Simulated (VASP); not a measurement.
# PtS2 in VASP: a series of runs

PtS2 is run at these levels: PBE+D3(BJ); tasks: single point.

Program: VASP 6.6.1. These are calculated values, not measurements. Logs are shortened: lines on timing, memory, paths and dates and some standing lists are left out, and cuts for length are marked.

**1. The cell of the first run**

The cell holds a slab with vacuum, 6 atoms: a = 3.541 Å, b = 3.541 Å, c = 22.467 Å, α = 90.00°, β = 90.00°, γ = 120.00°.

**2. Single point, PBE+D3(BJ)**

Contents of INCAR:

```
ALGO     = Normal         # electronic algorithm
DIPOL    = 0.5 0.5 0.394
EDIFF    = 1E-7           # SCF threshold, eV
ENCUT    = 520            # plane-wave cutoff, eV
GGA      = PE             # functional
IDIPOL   = 3            
ISIF     = 2              # what is computed and relaxed
ISMEAR   = 0              # smearing method
IVDW     = 12             # dispersion correction
LASPH    = T              # aspherical terms in the spheres
LCHARG   = F              # write CHGCAR
LDIPOL   = T            
LREAL    = F              # projectors in reciprocal space
LWAVE    = F              # write WAVECAR
NBANDS   = 31             # bands
NELM     = 100            # most SCF steps
PREC     = Accurate       # precision mode
SIGMA    = 0.05           # smearing width, eV
```

Contents of KPOINTS:

```
k-points
0
Gamma
  9 9 1
```

Contents of POSCAR:

```
PtS2
1.0
    3.5414386157      0.0000000000      0.0000000000
   -1.7707193078      3.0669758072      0.0000000000
    0.0000000000      0.0000000000     22.4671575440
S Pt
4 2
Direct
    0.6666666667      0.3333333333      0.2002923597
    0.3333333333      0.6666666667      0.3108349936
    0.3333333333      0.6666666667      0.4773001992
    0.0000000000      1.0000000000      0.5878428332
    0.0000000000      0.0000000000      0.2555636767
   -0.3333333333      0.3333333333      0.5325715162
```

Potentials or basis: VASP PAW PBE potentials, release 64 (S, Pt).

Started as:

```sh
$ cat potpaw_PBE.64/S/POTCAR potpaw_PBE.64/Pt/POTCAR > POTCAR
$ mpirun -np 1 vasp_std > vasp.out
```

OUTCAR:

```text
EDIFF = 1E-7
   ENCUT = 520
   GGA = PE
   ISIF = 2
   ISMEAR = 0
   IVDW = 12
   LASPH = T
   LREAL = F
   NELM = 100
   PREC = Accurate
 IVDW          = 12

 ion  position               nearest neighbor table
   1  0.667  0.333  0.200-   5 2.39   5 2.39   5 2.39
   2  0.333  0.667  0.311-   5 2.39   5 2.39   5 2.39
   3  0.333  0.667  0.477-   6 2.39   6 2.39   6 2.39
   4  0.000  0.000  0.588-   6 2.39   6 2.39   6 2.39
   5  0.000  0.000  0.256-   2 2.39   2 2.39   2 2.39   1 2.39   1 2.39   1 2.39
   6  0.667  0.333  0.533-   4 2.39   3 2.39   3 2.39   4 2.39   4 2.39   3 2.39

  LATTYP: Found a hexagonal cell.
 ALAT       =     3.5414386157
 C/A-ratio  =     6.3440765130

  Lattice vectors:

 A1 = (   3.5414386157,   0.0000000000,   0.0000000000)
 A2 = (  -1.7707193078,   3.0669758072,   0.0000000000)
 A3 = (   0.0000000000,   0.0000000000,  22.4671575440)

Analysis of symmetry for initial positions (statically):
=====================================================================
 Subroutine PRICEL returns:
 Original cell was already a primitive cell.

 Routine SETGRP: Setting up the symmetry group for a
 hexagonal supercell.

 Subroutine GETGRP returns: Found 12 space group operations
 (whereof  6 operations were pure point group operations)
 out of a pool of 24 trial point group operations.

The static configuration has the point symmetry C_3v.
 The point group associated with its full space group is D_3d.

Analysis of symmetry for dynamics (positions and initial velocities):
=====================================================================
 Subroutine PRICEL returns:
 Original cell was already a primitive cell.

 Routine SETGRP: Setting up the symmetry group for a
 hexagonal supercell.

 Subroutine GETGRP returns: Found 12 space group operations
 (whereof  6 operations were pure point group operations)
 out of a pool of 24 trial point group operations.

The dynamic configuration has the point symmetry C_3v.
 The point group associated with its full space group is D_3d.

 Subroutine INISYM returns: Found 12 space group operations
 (whereof  6 operations are pure point group operations),
 and found     1 'primitive' translations

----------------------------------------------------------------------------------------

                                     Primitive cell

  volume of cell :     244.0272
[... 92 lines left out ...]
   POTIM  = 0.5000    time-step for ionic-motion
   TEBEG  =    0.0;   TEEND  =   0.0 temperature during run
   PSTRESS=    0.0 pullay stress
   NELECT =      44.0000    total number of electrons
   NUPDOWN=      -1.0000    fix difference up-down
   EMIN   =  10.00;   EMAX   =-10.00  energy-range for DOS
   EFERMI =   0.00;   METHOD = LEGACY
   ISMEAR =     0;   SIGMA  =   0.05  broadening in eV -4-tet -1-fermi 0-gaus
   EFERMI_NEDOS =   21; number of points for ismear=-14 and -15
   IALGO  =     38    algorithm
   IMIX   =      4    mixing-type and parameters
     AMIX     =   0.40;   BMIX     =  1.00
     AMIX_MAG =   1.60;   BMIX_MAG =  1.00
  volume/ion in A,a.u.               =      40.67       274.46
  Fermi-wavevector in a.u.,A,eV,Ry     =   0.924868  1.747747 11.638157  0.855380
  Thomas-Fermi vector in A             =   2.050660
   LORBIT       =      0    0 simple, 1 ext, 2 COOP (PROOUT), +10 PAW based schemes
   GGA     = PE    functional components
   LHFCALC =     F    Hartree Fock is set to
   AEXX    =    0.0000 exact exchange contribution
   IVDW    =    12    specifies the selected vdW correction
   LEPSILON=     F    determine dielectric tensor
   LRPA    =     F    only Hartree local field effects (RPA)
 non-spin polarized calculation
 Gauss-broadening in eV      SIGMA  =   0.05
  energy-cutoff  :      520.00
  volume of cell :      244.03
 maximum number of plane-waves:      6671
 NGX is ok and might be reduce to    28

 dipolmoment           0.000000      0.000000      0.000003 electrons x Angstroem

 number of electron      44.0000001 magnetization

 dipolmoment           0.000000      0.000000     -0.000006 electrons x Angstroem

 Free energy of the ion-electron system (eV)
  ---------------------------------------------------
  ext. energy  EPLUGINS =         0.00000000
  ---------------------------------------------------
  free energy    TOTEN  =       -30.89287413 eV

  energy without entropy =      -30.89287413  energy(sigma->0) =      -30.89287413

 E-fermi :  -0.3599     XC(G=0):  -5.4892

 val. band max:       -0.6481641811   @ k =   0.1111   0.1111   0.0000
 cond. band min:       0.8678007159   @ k =   0.2222  -0.0000   0.0000
 fundamental gap:      1.5159648970
 Fermi energy:        -0.3599197824

 k-point     1 :       0.0000    0.0000    0.0000
  band No.  band energies     occupation
      1     -14.8950      2.00000
      2     -14.8698      2.00000
      3     -12.7142      2.00000
      4     -12.6512      2.00000
      5      -6.3838      2.00000
      6      -6.3838      2.00000
[... 397 lines left out ...]
     30       7.8968      0.00000
     31       7.9627      0.00000

------------------------ aborting loop because EDIFF is reached ----------------------------------------

 vacuum level on the upper side and lower side of the slab       (xc-potential included)        -0.231        -0.233

 Edisp (eV)   -1.84504

 E8    (eV) :    -0.7655

  FORCE on cell =-STRESS in cart. coord.  units (eV):
  Direction    XX          YY          ZZ          XY          YZ          ZX
  --------------------------------------------------------------------------------------
  -------------------------------------------------------------------------------------
  Total      -0.47621    -0.47621    -0.61409    -0.00000     0.00000    -0.00000
  in kB      -3.12657    -3.12657    -4.03184    -0.00000     0.00000    -0.00000
  external pressure =       -3.43 kB  Pullay stress =        0.00 kB

 VOLUME and BASIS-vectors are now :
 -----------------------------------------------------------------------------
  energy-cutoff  :      520.00
  volume of cell :      244.03
      direct lattice vectors                 reciprocal lattice vectors
     3.541438616  0.000000000  0.000000000     0.282371123  0.163027044  0.000000000
    -1.770719308  3.066975807  0.000000000     0.000000000  0.326054088  0.000000000
     0.000000000  0.000000000 22.467157544     0.000000000  0.000000000  0.044509413

 POSITION                                       TOTAL-FORCE (eV/Angst)
 -----------------------------------------------------------------------------------
      1.77072      1.02233      4.50000         0.000000      0.000000      0.043553
     -0.00000      2.04465      6.98358         0.000000      0.000000     -0.017579
     -0.00000      2.04465     10.72358        -0.000000     -0.000000      0.017579
      0.00000      0.00000     13.20716        -0.000000     -0.000000     -0.043553
      0.00000      0.00000      5.74179        -0.000000     -0.000000      0.036281
      1.77072      1.02233     11.96537        -0.000000      0.000000     -0.036281
 -----------------------------------------------------------------------------------
    total drift:                               -0.000000      0.000000     -0.000188

  FREE ENERGIE OF THE ION-ELECTRON SYSTEM (eV)
  ---------------------------------------------------
  free  energy   TOTEN  =       -32.7379174600 eV

  energy  without entropy=      -32.7379174600  energy(sigma->0) =      -32.73791746

 vacuum level on the upper side and lower side of the slab         5.271         5.270
```

stdout:

```text
POSCAR found type information on POSCAR S Pt
 POSCAR found :  2 types and       6 ions
 scaLAPACK will be used
 LDA part: xc-table for (Slater+PW92), standard interpolation
 POSCAR, INCAR and KPOINTS ok, starting setup
 FFT: planning ... GRIDC
 FFT: planning ... GRID_SOFT
 FFT: planning ... GRID
 WAVECAR not read
 entering main loop
```

Run time: 1.9 min. Hardware: 1 thread of Intel Xeon Platinum 8488C (Sapphire Rapids), shared host; peak memory 0.39 GiB.

What came out:

```yaml
Free_energy: -32.7379 eV
Largest_force: 0.044 eV/Å
Band_gap_on_the_k_mesh: 1.52 eV (least direct gap 1.61 eV)
Dispersion_energy_per_atom: -0.308 eV
```

Forces in eV/Å, atoms in the order of the input:
```
S    0.000  0.000  0.044
S    0.000  0.000 -0.018
S    0.000  0.000  0.018
S    0.000  0.000 -0.044
Pt   0.000  0.000  0.036
Pt   0.000  0.000 -0.036
```

Levels at points of the mesh, in eV from the valence-band top:
| k point | band 18 | band 19 | band 20 | band 21 | band 22 | band 23 | band 24 | band 25 | band 26 | band 27 |
| --- | --- | --- | --- | --- | --- | --- | --- | --- | --- | --- |
| (0.00, 0.00, 0.00) | -0.53 | -0.45 | -0.45 | -0.42 | -0.42 | 3.02 | 3.02 | 3.07 | 3.07 | 5.25 |

Caveat: spin-orbit coupling is left out, which moves the levels of the heavy elements.

**3. Single point, PBE+D3(BJ)**

Contents of INCAR:

```
SYSTEM = PtS2
ALGO     = Normal         ! electronic algorithm
DIPOL    = 0.5 0.5 0.416
EDIFF    = 1E-6           ! SCF threshold, eV
ENCUT    = 520            ! plane-wave cutoff, eV
GGA      = PE             ! functional
IDIPOL   = 3            
ISIF     = 2              ! what is computed and relaxed
ISMEAR   = 0              ! smearing method
IVDW     = 12             ! dispersion correction
LASPH    = .True.         ! aspherical terms in the spheres
LCHARG   = .True.         ! write CHGCAR
LDIPOL   = .True.       
LELF     = .True.         ! ELF
LREAL    = .False.        ! projectors in reciprocal space
LVACPOTAV= .True.       
LVHAR    = .True.       
LWAVE    = .False.        ! write WAVECAR
NBANDS   = 31             ! bands
NELM     = 100            ! most SCF steps
PREC     = Accurate       ! precision mode
SIGMA    = 0.05           ! smearing width, eV
```

Contents of KPOINTS:

```
k-points
0
Gamma
  9 9 1
  0 0 0
```

Contents of POSCAR:

```
PtS2
1.0
    3.5414386157      0.0000000000      0.0000000000
   -1.7707193078      3.0669758072      0.0000000000
    0.0000000000      0.0000000000     22.4671575440
S Pt
4 2
Direct
    0.6666666667      0.3333333333      0.2002923597
    0.3333333333      0.6666666667      0.3108349936
    0.3333333333      0.6666666667      0.5218096125
    0.0000000000      1.0000000000      0.6323522464
    0.0000000000      0.0000000000      0.2555636767
   -0.3333333333      0.3333333333      0.5770809295
```

Potentials or basis: VASP PAW PBE potentials, release 64 (S, Pt).

Started as:

```sh
$ cat potpaw_PBE.64/S/POTCAR potpaw_PBE.64/Pt/POTCAR > POTCAR
$ mpirun -np 1 vasp_std > vasp.out
```

Wall time 2 min (1 thread of Intel Xeon Platinum 8488C (Sapphire Rapids), shared host); peak memory 0.38 GiB.

The run converged. Its results:

```yaml
Free_energy: -32.6615 eV
Largest_force: 0.043 eV/Å
Band_gap_on_the_k_mesh: 1.76 eV (least direct gap 1.83 eV)
Dispersion_energy_per_atom: -0.292 eV
```

Forces on the atoms (eV/Å):
```
S    0.000  0.000  0.043
S    0.000  0.000 -0.002
S    0.000  0.000  0.002
S    0.000  0.000 -0.043
Pt   0.000  0.000  0.022
Pt   0.000  0.000 -0.022
```

Levels at points of the mesh, in eV from the valence-band top:
```csv
k point,band 18,band 19,band 20,band 21,band 22,band 23,band 24,band 25,band 26,band 27
"(0.00, 0.00, 0.00)",-0.61,-0.24,-0.24,-0.24,-0.24,3.23,3.23,3.24,3.24,5.34
```

Caveat: spin-orbit coupling is left out, which moves the levels of the heavy elements.
